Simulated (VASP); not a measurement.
Input of a VASP 6.6.1 run:

The input INCAR:

```
  PREC = Accurate
  ENCUT = 600
  EDIFF = 1E-6
  ISMEAR = -1
  SIGMA = 0.05
  LREAL = F
  LASPH = T
  NELM = 120
  ALGO = Normal
  ISIF = 2
  LWAVE = F
  LCHARG = F
  GGA = PE
  NBANDS = 40
  GGA_COMPAT = F
```

KPOINTS

```
Automatic mesh
0
Gamma
  6 6 3
```

File POSCAR:

```
Zr3AlN4
1.0
    3.1996756850      0.0000000000      0.0000000000
    0.0000000000      3.1996756850      0.0000000000
    0.0000000000      0.0000000000      8.9424910667
Zr Al N
3 1 4
Direct
    0.5000000000      0.5000000000      0.7517525584
    0.0000000000      0.0000000000      0.5000000000
    0.5000000000      0.5000000000      0.2482474416
    0.0000000000      0.0000000000      0.0000000000
    0.0000000000      0.0000000000      0.2256849991
    0.5000000000      0.5000000000      0.0000000000
    0.0000000000      0.0000000000      0.7743150009
    0.5000000000      0.5000000000      0.5000000000
```

Potentials or basis: VASP PAW PBE potentials, release 64 (Zr_sv, Al, N).

Launch:

```sh
$ cat potpaw_PBE.64/Zr_sv/POTCAR potpaw_PBE.64/Al/POTCAR potpaw_PBE.64/N/POTCAR > POTCAR
$ mpirun -np 1 vasp_std > vasp.out
```

Problem. What does it give for the band gap on the k mesh?

Solution. Zero (an odd number of electrons rules out a gap without spin polarisation).

Problem. Estimate the pressure.

Solution. 0.0 GPa.

Forces in eV/Å, atoms in the order of the input:
```
Zr   0.000  0.000  0.002
Zr   0.000  0.000  0.000
Zr   0.000  0.000 -0.002
Al   0.000  0.000  0.000
N    0.000  0.000 -0.011
N    0.000  0.000  0.000
N    0.000  0.000  0.011
N    0.000  0.000  0.000
```

Caveat: an odd number of electrons without spin polarisation forces a metal; a magnetic or distorted state may lie lower.

The PBE single point behind this (8 atoms in its input) took 2.7 min of wall time on one MPI rank of Intel Xeon 8481C. The host was shared with other jobs.
